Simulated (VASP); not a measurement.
# H6C2O in VASP: further runs

Runs on H6C2O. Level: PBEsol. Tasks: single point.

Program: VASP 6.6.1. These are calculated values, not measurements. Logs are shortened: lines on timing, memory, paths and dates and some standing lists are left out, and cuts for length are marked.

## 1. The cell of the first run

The cell holds a disordered packing, 36 atoms: a = 7.529 Å, b = 7.529 Å, c = 7.529 Å, α = 90.00°, β = 90.00°, γ = 90.00°.

## 2. Single point, PBEsol

Contents of INCAR:

```
SYSTEM = H6C2O
ALGO = Normal
EDIFF = 1E-6
ENCUT = 520
GGA = PS
GGA_COMPAT = .False.
ISIF = 2
ISMEAR = -1
LASPH = .True.
LCHARG = .False.
LREAL = Auto
LWAVE = .False.
NBANDS = 64
NELM = 120
PREC = Accurate
SIGMA = 0.05
```

Contents of KPOINTS:

```
k-points
0
Gamma
  1 1 1
  0 0 0
```

Contents of POSCAR:

```
H6C2O
1.0
    7.5290720000      0.0000000000      0.0000000000
    0.0000000000      7.5290720000      0.0000000000
    0.0000000000      0.0000000000      7.5290720000
C O H
8 4 24
Direct
   -0.0076769089      0.5046438658      0.0199227740
    0.1214757941      0.5770697903      0.1589173274
    0.3216067000      0.9411916900      0.4737370024
    0.1552116914      1.0614189903      0.5014960675
    0.5608924978      0.4393768581      0.6158527904
    0.7415123670      0.5101027059      0.5705616841
    0.7856081068      0.9851413295      1.0317340570
    0.6198240633      0.8602919457      1.0182264162
    0.2732209228      0.6587797274      0.0786152663
    0.1642167853      1.2088475180      0.3863822793
    0.7729239407      0.4808427918      0.3813086128
    0.6146441421      0.7462539872      1.1818056727
    0.2310510512      0.7553653359      0.0110372168
    0.0452645426      0.6728452059      0.2518371454
    0.1690248147      0.4590472770      0.2409991563
   -0.0960277708      0.4320585591      0.1043687721
   -0.0858007468      0.6121869999     -0.0499530354
    0.0752018310      0.4133444334     -0.0709782029
    0.0360867847      1.2441506735      0.3970343224
    0.0372688693      0.9800145357      0.4747729866
    0.1482785661      1.1135236853      0.6421508521
    0.3248474712      0.8431982056      0.5837505605
    0.3348885493      0.8875861461      0.3363761165
    0.4402667420      1.0335271067      0.4987732884
    0.7619132876      0.5879609067      0.3109280931
    0.7236881252      0.6563358672      0.6039124078
    0.8392534963      0.4419136914      0.6402913931
    0.5314599196      0.4425910657      0.7603593112
    0.4571081270      0.5543711097      0.5748915670
    0.5050556031      0.3099850818      0.5745462389
    0.5089339031      0.6703216545      1.1777414268
    0.4801919812      0.9147076824      1.0043867292
    0.6396804281      0.7805477222      0.8784615156
    0.7979735086      1.0730538903      0.9090230509
    0.7696831695      1.0680599150      1.1525324768
    0.9090894602      0.9010539413      1.0495582988
```

Potentials or basis: VASP PAW PBE potentials, release 64 (C, O, H).

Command:

```sh
$ cat potpaw_PBE.64/C/POTCAR potpaw_PBE.64/O/POTCAR potpaw_PBE.64/H/POTCAR > POTCAR
$ mpirun -np 1 vasp_gam > vasp.out
```

OUTCAR:

```text
SYSTEM = H6C2O
   EDIFF = 1E-6
   ENCUT = 520
   GGA = PS
   ISIF = 2
   ISMEAR = -1
   LASPH = .True.
   LREAL = Auto
   NELM = 120
   PREC = Accurate

 ion  position               nearest neighbor table
   1  0.992  0.505  0.020-  16 1.07  17 1.13  18 1.15   2 1.53
   2  0.121  0.577  0.159-  15 1.14  14 1.16   9 1.43   1 1.53
   3  0.322  0.941  0.474-  22 1.11  23 1.11  24 1.15   4 1.56
   4  0.155  0.061  0.501-  20 1.10  21 1.13  10 1.41   3 1.56
   5  0.561  0.439  0.616-  30 1.11  28 1.11  29 1.21   6 1.50
   6  0.742  0.510  0.571-  27 1.04  26 1.14  11 1.46   5 1.50
   7  0.786  0.985  0.032-  35 1.11  36 1.13  34 1.14   8 1.57
   8  0.620  0.860  0.018-  32 1.13  33 1.22  12 1.50   7 1.57
   9  0.273  0.659  0.079-  13 0.94   2 1.43
  10  0.164  0.209  0.386-  19 1.00   4 1.41
  11  0.773  0.481  0.381-  25 0.97   6 1.46
  12  0.615  0.746  0.182-  31 0.98   8 1.50
  13  0.231  0.755  0.011-   9 0.94
  14  0.045  0.673  0.252-   2 1.16
  15  0.169  0.459  0.241-   2 1.14
  16  0.904  0.432  0.104-   1 1.07
  17  0.914  0.612  0.950-   1 1.13
  18  0.075  0.413  0.929-   1 1.15
[... 16 lines left out ...]
  35  0.770  0.068  0.153-   7 1.11
  36  0.909  0.901  0.050-   7 1.13

  LATTYP: Found a simple cubic cell.
 ALAT       =     7.5290720000

  Lattice vectors:

 A1 = (   7.5290720000,   0.0000000000,   0.0000000000)
 A2 = (   0.0000000000,   7.5290720000,   0.0000000000)
 A3 = (   0.0000000000,   0.0000000000,   7.5290720000)

Analysis of symmetry for initial positions (statically):
=====================================================================
 Subroutine PRICEL returns:
 Original cell was already a primitive cell.

 Routine SETGRP: Setting up the symmetry group for a
 simple cubic supercell.

 Subroutine GETGRP returns: Found  1 space group operations
 (whereof  1 operations were pure point group operations)
 out of a pool of 48 trial point group operations.

The static configuration has the point symmetry C_1 .

Analysis of symmetry for dynamics (positions and initial velocities):
=====================================================================
 Subroutine PRICEL returns:
 Original cell was already a primitive cell.

 Routine SETGRP: Setting up the symmetry group for a
 simple cubic supercell.

 Subroutine GETGRP returns: Found  1 space group operations
 (whereof  1 operations were pure point group operations)
 out of a pool of 48 trial point group operations.

The dynamic configuration has the point symmetry C_1 .

 Subroutine INISYM returns: Found  1 space group operations
 (whereof  1 operations are pure point group operations),
 and found     1 'primitive' translations

----------------------------------------------------------------------------------------

                                     Primitive cell

  volume of cell :     426.7999

  direct lattice vectors                    reciprocal lattice vectors
     7.529072000  0.000000000  0.000000000     0.132818493  0.000000000  0.000000000
     0.000000000  7.529072000  0.000000000     0.000000000  0.132818493  0.000000000
     0.000000000  0.000000000  7.529072000     0.000000000  0.000000000  0.132818493

  length of vectors
     7.529072000  7.529072000  7.529072000     0.132818493  0.132818493  0.132818493

  position of ions in fractional coordinates (direct lattice)
     0.992323091  0.504643866  0.019922774
     0.121475794  0.577069790  0.158917327
     0.321606700  0.941191690  0.473737002
     0.155211691  0.061418990  0.501496067
     0.560892498  0.439376858  0.615852790
     0.741512367  0.510102706  0.570561684
[... 28 lines left out ...]
     0.769683169  0.068059915  0.152532477
     0.909089460  0.901053941  0.049558299

  ion indices of the primitive-cell ions
   primitive index   ion index
                 1           1
                 2           2
                 3           3
                 4           4
                 5           5
                 6           6
[... 28 lines left out ...]
                35          35
                36          36

----------------------------------------------------------------------------------------

 KPOINTS: k-points

Automatic generation of k-mesh.
 Grid dimensions read from file:
 generate k-points for:    1    1    1

 Generating k-lattice:

  Cartesian coordinates                     Fractional coordinates (reciprocal lattice)
     0.132818493  0.000000000  0.000000000     1.000000000  0.000000000  0.000000000
     0.000000000  0.132818493  0.000000000     0.000000000  1.000000000  0.000000000
     0.000000000  0.000000000  0.132818493     0.000000000  0.000000000  1.000000000

  Length of vectors
     0.132818493  0.132818493  0.132818493

  Shift w.r.t. Gamma in fractional coordinates (k-lattice)
     0.000000000  0.000000000  0.000000000

 Subroutine IBZKPT returns following result:
 ===========================================

 Found      1 irreducible k-points:

 Following reciprocal coordinates:
            Coordinates               Weight
  0.000000  0.000000  0.000000      1.000000
   k-points           NKPTS =      1   k-points in BZ     NKDIM =      1   number of bands    NBANDS=     64
   number of dos      NEDOS =    301   number of ions     NIONS =     36
   total plane-waves  NPLWV = 175616
   dimension x,y,z NGX =    56 NGY =   56 NGZ =   56
   dimension x,y,z NGXF=   112 NGYF=  112 NGZF=  112
   ions per type =               8   4  24
   NGX,Y,Z   is equivalent  to a cutoff of  12.37, 12.37, 12.37 a.u.
   NGXF,Y,Z  is equivalent  to a cutoff of  24.73, 24.73, 24.73 a.u.
 SYSTEM =  H6C2O
   PREC   = accura    normal or accurate (medium, high low for compatibility)
   ISTART =      0    job   : 0-new  1-cont  2-samecut
   ICHARG =      2    charge: 1-file 2-atom 10-const
   ISPIN  =      1    spin polarized calculation?
   LNONCOLLINEAR =      F non collinear calculations
   LSORBIT =      F    spin-orbit coupling
   LASPH  =      T    aspherical Exc in radial PAW
   ENCUT  =  520.0 eV  38.22 Ry    6.18 a.u.  14.00 14.00 14.00*2*pi/ulx,y,z
   NELM   =    120;   NELMIN=  2; NELMDL= -5     # of ELM steps
   EDIFF  = 0.1E-05   stopping-criterion for ELM
   LREAL  =      T    real-space projection
   EDIFFG = 0.1E-04   stopping-criterion for IOM
   NSW    =      0    number of steps for IOM
   IBRION =     -1    ionic relax: 0-MD 1-quasi-New 2-CG
   NFREE  =      0    steps in history (QN), initial steepest desc. (CG)
   ISIF   =      2    stress and relaxation
   ISYM   =      2    0-nonsym 1-usesym 2-fastsym
   POTIM  = 0.5000    time-step for ionic-motion
   TEBEG  =    0.0;   TEEND  =   0.0 temperature during run
   PSTRESS=    0.0 pullay stress
   NELECT =      80.0000    total number of electrons
   NUPDOWN=      -1.0000    fix difference up-down
   EMIN   =  10.00;   EMAX   =-10.00  energy-range for DOS
   EFERMI =   0.00;   METHOD = LEGACY
   ISMEAR =    -1;   SIGMA  =   0.05  broadening in eV -4-tet -1-fermi 0-gaus
   EFERMI_NEDOS =   21; number of points for ismear=-14 and -15
   IALGO  =     38    algorithm
   IMIX   =      4    mixing-type and parameters
     AMIX     =   0.40;   BMIX     =  1.00
     AMIX_MAG =   1.60;   BMIX_MAG =  1.00
  volume/ion in A,a.u.               =      11.86        80.01
  Fermi-wavevector in a.u.,A,eV,Ry     =   0.936907  1.770498 11.943135  0.877796
  Thomas-Fermi vector in A             =   2.063965
   LORBIT       =      0    0 simple, 1 ext, 2 COOP (PROOUT), +10 PAW based schemes
   GGA     = PS    functional components
   LHFCALC =     F    Hartree Fock is set to
   AEXX    =    0.0000 exact exchange contribution
   IVDW    =     0    specifies the selected vdW correction
   LEPSILON=     F    determine dielectric tensor
   LRPA    =     F    only Hartree local field effects (RPA)
 non-spin polarized calculation
  energy-cutoff  :      520.00
  volume of cell :      426.80
 maximum number of plane-waves:      5730
 NGX is ok and might be reduce to    54

 number of electron      80.0000018 magnetization

 Free energy of the ion-electron system (eV)
  ---------------------------------------------------
  ext. energy  EPLUGINS =         0.00000000
  ---------------------------------------------------
  free energy    TOTEN  =      -188.51040990 eV

  energy without entropy =     -188.51040990  energy(sigma->0) =     -188.51040990

 E-fermi :  -1.8937     XC(G=0):  -6.1514

 val. band max:       -3.1834788025   @ k =   0.0000   0.0000   0.0000
 cond. band min:       1.4632358058   @ k =   0.0000   0.0000   0.0000
 fundamental gap:      4.6467146083
 Fermi energy:        -1.8937000666

 k-point     1 :       0.0000    0.0000    0.0000
  band No.  band energies     occupation
      1     -23.1602      2.00000
      2     -22.8126      2.00000
      3     -22.1663      2.00000
      4     -21.8863      2.00000
      5     -15.6267      2.00000
      6     -15.5705      2.00000
[... 44 lines left out ...]
     51       4.5359      0.00000
     52       4.6777      0.00000
 [bands above 52 left out]

------------------------ aborting loop because EDIFF is reached ----------------------------------------

  FORCE on cell =-STRESS in cart. coord.  units (eV):
  Direction    XX          YY          ZZ          XY          YZ          ZX
  --------------------------------------------------------------------------------------
  -------------------------------------------------------------------------------------
  Total       -5.9894676     -5.3986228     -8.6489682      2.9199443     -2.0329631      3.0318584
  in kB      -22.4840453    -20.2660551    -32.4676259     10.9612681     -7.6316023     11.3813858
  external PRESSURE =     -25.0725754 kB  Pullay stress =       0.0000000 kB

 VOLUME and BASIS-vectors are now :
 -----------------------------------------------------------------------------
  energy-cutoff  :      520.00
  volume of cell :      426.80
      direct lattice vectors                 reciprocal lattice vectors
     7.529072000  0.000000000  0.000000000     0.132818493  0.000000000  0.000000000
     0.000000000  7.529072000  0.000000000     0.000000000  0.132818493  0.000000000
     0.000000000  0.000000000  7.529072000     0.000000000  0.000000000  0.132818493

 POSITION                                       TOTAL-FORCE (eV/Angst)
 -----------------------------------------------------------------------------------
      7.47127      3.79950      0.15000         1.445251      0.387751     -0.470058
      0.91460      4.34480      1.19650        -0.630915     -0.196303      0.534870
      2.42140      7.08630      3.56680         0.262988      1.965020      0.866248
      1.16860      0.46243      3.77580         1.619864     -1.174209      0.572266
      4.22300      3.30810      4.63680        -3.121650      2.090743      0.670043
      5.58290      3.84060      4.29580        -2.493637      1.092130     -2.278537
[... 28 lines left out ...]
      5.79500      0.51243      1.14843         0.191415      0.050273     -0.300667
      6.84460      6.78410      0.37313        -0.751407      0.465239     -0.232627
 -----------------------------------------------------------------------------------
    total drift:                               -0.026392      0.007196     -0.012542

  FREE ENERGIE OF THE ION-ELECTRON SYSTEM (eV)
  ---------------------------------------------------
  free  energy   TOTEN  =      -188.5104098987 eV

  energy  without entropy=     -188.5104098987  energy(sigma->0) =     -188.51040990
```

Run time: 65 s. Hardware: 1 thread of Intel Xeon 8481C, shared host; peak memory 0.39 GiB.

Results:

```yaml
Free_energy: -188.5104 eV
Pressure: -2.5 GPa
Largest_force: 3.816 eV/Å
Band_gap_on_the_k_mesh: 4.65 eV
```

Forces on the atoms (eV/Å):
```
C    1.445  0.388 -0.470
C   -0.631 -0.196  0.535
C    0.263  1.965  0.866
C    1.620 -1.174  0.572
C   -3.122  2.091  0.670
C   -2.494  1.092 -2.279
C   -1.051 -0.265 -0.032
C    0.466 -1.656 -0.839
O    0.553 -1.276  1.270
O   -1.911  0.293 -0.057
O    0.598 -0.733  1.215
O    1.076  1.009 -1.565
H   -0.479  1.350 -1.009
H    0.849 -0.682 -0.643
H   -0.067  1.095 -0.508
H   -1.045 -0.919  0.042
H    0.595 -0.701  0.117
H   -1.140  0.850  0.572
H    1.067  0.680 -0.739
H   -0.441 -0.095 -0.001
H    0.096 -0.532 -0.340
H    0.020 -0.217 -0.541
H   -0.207 -0.063  0.621
H   -0.708 -0.827 -0.342
H   -0.460  0.843 -0.239
H    1.033 -0.819 -0.182
H    1.927 -0.693  1.195
H    0.550 -0.038  0.166
H    1.217 -1.946  0.063
H    0.671  0.140 -0.540
H   -0.424  0.170 -0.433
H    1.073  0.495  0.168
H   -0.295  0.561  2.258
H   -0.084 -0.705  0.960
H    0.191  0.050 -0.301
H   -0.751  0.465 -0.233
```

Stress tensor (GPa, compression positive):
```
-2.25  1.10  1.14
 1.10 -2.03 -0.76
 1.14 -0.76 -3.25
```

Caveat: the k points lie up to 0.83 Å⁻¹ apart; the atoms stand as in a frame of molecular dynamics; the PAW data sets were made with another functional, which shifts forces and pressure a little.

## 3. Single point, PBEsol

Contents of INCAR:

```
SYSTEM = H6C2O
PREC = Accurate
ENCUT = 520
EDIFF = 1E-6
ISMEAR = -1
SIGMA = 0.05
LREAL = Auto
LASPH = .TRUE.
NELM = 120
ALGO = Normal
ISIF = 2
LWAVE = .FALSE.
LCHARG = .FALSE.
GGA = PS
NBANDS = 64
GGA_COMPAT = .FALSE.
```

Contents of KPOINTS:

```
regular mesh
0
G
  1 1 1
  0 0 0
```

Contents of POSCAR:

```
H6C2O
1.0
    7.5290720000      0.0000000000      0.0000000000
    0.0000000000      7.5290720000      0.0000000000
    0.0000000000      0.0000000000      7.5290720000
C O H
8 4 24
Direct
    0.0285958216      0.4950676524      0.0217689511
    0.1467378715      0.5732446177      0.1602587942
    0.3189104846      0.9204587232      0.4481295968
    0.1914047309      1.0420274902      0.5377289525
    0.5505060916      0.4522071246      0.6755547032
    0.7185347676      0.5097440960      0.5814926461
    0.8184275565      0.9927518292      1.0134980779
    0.6215905493      0.9236463670      1.0084642569
    0.2690238585      0.6871630395      0.0646427608
    0.1236805811      1.1591202741      0.4126936228
    0.7356683533      0.4545447301      0.3952545546
    0.6060773492      0.7710113544      1.1137494767
    0.1805136144      0.7789406184      0.0141982969
    0.0667678566      0.6590719281      0.2547591523
    0.2238257251      0.4673484328      0.2356332892
   -0.0718946505      0.4066105358      0.0788144940
   -0.0347851634      0.5989051506     -0.0647091700
    0.1035851430      0.4065574084     -0.0773003632
   -0.0152475630      1.1734381076      0.4021743981
    0.0751619854      0.9615394832      0.5936189746
    0.2697410783      1.1103626051      0.6430008904
    0.3840313919      0.8204596795      0.5291223141
    0.2381302769      0.8529869285      0.3464304764
    0.4228143920      0.9832420250      0.3598717080
    0.7306610961      0.5408767508      0.3010729609
    0.7716621650      0.6546756360      0.5932338009
    0.8173251630      0.4235448937      0.6478354836
    0.5611050074      0.5169694220      0.8052785257
    0.4174219612      0.4931949117      0.6026506321
    0.5545172101      0.3096795993      0.7069662769
    0.4806966914      0.7379661132      1.1354254548
    0.5334256333      1.0319200029      1.0349748282
    0.5778932649      0.8857134053      0.8845711663
    0.8311781319      1.0885538085      0.8943333255
    0.8401035347      1.0699193739      1.1366208213
    0.9157436667      0.8817819779      0.9885946103
```

Potentials or basis: VASP PAW PBE potentials, release 64 (C, O, H).

Command:

```sh
$ cat potpaw_PBE.64/C/POTCAR potpaw_PBE.64/O/POTCAR potpaw_PBE.64/H/POTCAR > POTCAR
$ mpirun -np 1 vasp_gam > vasp.out
```

Wall time 58 s (1 thread of Intel Xeon (Emerald Rapids), shared host); peak memory 0.39 GiB.

It converged, with:

```
Free energy            : -188.3358 eV
Pressure               : -1.6 GPa
Largest force          : 3.644 eV/Å
Band gap on the k mesh : 4.36 eV
```

Forces on the atoms (eV/Å):
```
C    0.016 -1.225 -1.498
C    0.169 -0.072  0.266
C    0.166 -0.421 -2.112
C   -0.542 -0.873  1.190
C   -1.425  1.298 -1.057
C    1.431  0.214 -1.409
C   -1.282  0.352 -1.679
C    2.341 -0.071  1.297
O   -1.576  1.424 -0.244
O   -2.808  1.748 -1.530
O   -0.086 -1.245  1.168
O    0.490 -0.392  1.476
H    1.812 -1.129  0.550
H    0.450 -0.671 -0.213
H   -0.470  0.870 -0.455
H   -0.369  0.101  0.111
H    0.024 -0.331  0.583
H   -0.289  0.767  0.916
H    2.980 -0.481  0.762
H    1.050  0.455  0.136
H   -0.663  0.314  0.236
H    0.096 -0.213  0.512
H    0.112 -0.466  0.017
H   -0.412  0.226  0.919
H   -0.343  1.140  0.096
H   -1.116 -1.319  0.127
H    0.505  0.393 -0.009
H   -0.450  0.288  0.364
H    1.689 -0.579  1.053
H   -0.205 -0.143 -0.439
H   -0.135  0.246 -0.492
H   -0.765  1.021  1.140
H   -0.238 -0.658 -3.191
H    0.065 -0.733  1.147
H    0.269 -0.368 -0.157
H   -0.493  0.532  0.422
```

Stress tensor (GPa, compression positive):
```
-3.44  0.55 -0.27
 0.55 -0.79  1.14
-0.27  1.14 -0.43
```

Levels at points of the mesh, in eV from the valence-band top:
| k point | band 36 | band 37 | band 38 | band 39 | band 40 | band 41 | band 42 | band 43 | band 44 | band 45 |
| --- | --- | --- | --- | --- | --- | --- | --- | --- | --- | --- |
| (0.00, 0.00, 0.00) | -1.33 | -0.81 | -0.28 | -0.23 | 0.00 | 4.36 | 5.38 | 5.96 | 6.07 | 6.33 |

Caveat: the k points lie up to 0.83 Å⁻¹ apart; the PAW data sets were made with another functional, which shifts forces and pressure a little.

[end of part 1 of 2]
